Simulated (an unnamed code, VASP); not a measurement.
Na2HF in VASP and in the unnamed code

The input POSCAR:

```
Na2HF
1.0
    3.2934277718      0.0000000000      0.0000000000
   -1.6467138859      2.8521921160      0.0000000000
    0.0000000000      0.0000000000      5.7808303234
Na H F
2 1 1
Direct
    0.6666666667      0.3333333333      0.2538019910
    0.6666666667      0.3333333333      0.7461980090
    0.0000000000      0.0000000000      0.0000000000
    0.3333333333      0.6666666667      0.5000000000
```

The input INCAR.step1:

```
ALGO = Normal
EDIFF = 1E-5
ENCUT = 520
GGA = PE
ISIF = 2
ISMEAR = 0
KPAR = 2
LASPH = True
LCHARG = False
LREAL = False
LWAVE = True
NBANDS = 19
NELM = 60
PREC = Accurate
SIGMA = 0.02
```

Contents of INCAR.step2:

```
ALGO = Normal
EDIFF = 1E-7
ENCUT = 520
GGA = PE
HFSCREEN = 0.2079
ISIF = 2
ISMEAR = 0
ISTART = 1
KPAR = 2
LASPH = True
LCHARG = False
LHFCALC = True
LREAL = False
LWAVE = False
NBANDS = 19
NELM = 60
PREC = Accurate
PRECFOCK = Normal
SIGMA = 0.02
```

File KPOINTS:

```
k-points
0
Gamma
  6 6 4
```

Input for the unnamed code:

```yaml
crystal:
  lattice:
    - [3.2934277718, 0.0, 0.0]
    - [-1.6467138859, 2.852192116, 0.0]
    - [0.0, 0.0, 5.7808303234]
  atoms:
    - { symbol: Na, position: [0.6666666667, 0.3333333333, 0.253801991] }
    - { symbol: Na, position: [0.6666666667, 0.3333333333, 0.746198009] }
    - { symbol: H, position: [0.0, 0.0, 0.0] }
    - { symbol: F, position: [0.3333333333, 0.6666666667, 0.5] }
basis:
  ecutwfc: 420
kpoints:
  mp_grid: { grid: [6, 6, 4] }
  band_path:
    path:
      - [[0.0, 0.0, 0.0], [0.5, 0.0, 0.0], [0.33333333, 0.33333333, 0.0], [0.0, 0.0, 0.0], [0.0, 0.0, 0.5], [0.5, 0.0, 0.5], [0.33333333, 0.33333333, 0.5], [0.0, 0.0, 0.5]]
      - [[0.5, 0.0, 0.5], [0.5, 0.0, 0.0]]
      - [[0.33333333, 0.33333333, 0.5], [0.33333333, 0.33333333, 0.0]]
    npoints: 4
hamiltonian:
  xc: hse06
scf:
  occupations: { method: gaussian, width: 0.02 }
output:
  forces: true
  stress: true
  eigenvalues: true
  populations: true
  dos: { projected: true, de: 0.02 }
  bader: false
  write_density: true
  write_potential: true
  elf: true
  volumetric_format: npy
```

Alike in both runs: task single point; functional HSE06; k mesh 6 × 6 × 4; occupations gaussian, width 0.02 eV; no spin polarisation.

|  | VASP | unnamed code |
| --- | --- | --- |
| version | VASP 6.6.1 | unnamed code |
| potentials or method | VASP PAW PBE potentials, release 64 (Na_pv, H, F) | scalar-relativistic, plane waves, PAW |
| plane-wave cutoff (eV) | 520 | 420 |
| valence electrons in the cell | 22 | 26 |

The unnamed code gave:

```
gap on the k mesh at the Fermi level (eV)                     : 4.40
least direct gap on the mesh (eV)                             : 6.17
pressure (GPa)                                                : -1.1
traceless stress, the component that is largest in VASP (GPa) : -0.08
rms of the force components (eV/Å)                            : 0.031
```

**Question.** Estimate VASP's values.

**Answer.** gap on the k mesh at the Fermi level (eV): 4.38; least direct gap on the mesh (eV): 6.17; pressure (GPa): -1.0; traceless stress, the component that is largest in VASP (GPa): -0.07; rms of the force components (eV/Å): 0.027.

Atom by atom the forces differ by 0.004 eV/Å (rms over components). The functional is the same, so the differences come from potentials, cutoffs and numerics. VASP's potentials hold 22 valence electrons a cell and the unnamed code's 26, so a difference there can come from the potentials and not from the codes. The unnamed code's warnings: stress exchange threshold loose, stress scf threshold loose.

How long it took:

|  | VASP | unnamed code |
| --- | --- | --- |
| wall time | not given | 282 s |
| run on | 2 cores (one MPI rank each) | 1 thread |
| processor | Intel Xeon 6975P-C (Granite Rapids) | Arm Neoverse V2 |
| launch command | `mpirun -np 2 vasp_std > vasp.out` | `dft run input.yaml --threads 1 --pin off --max-ram 2048MiB --backend cpu --events-out ev --progress --plain --runs-dir out` |

Each run was timed once on a shared host, so it is rough. A time includes anything else that the run computed. The unnamed code was a development build. These times show the scale of the cost.
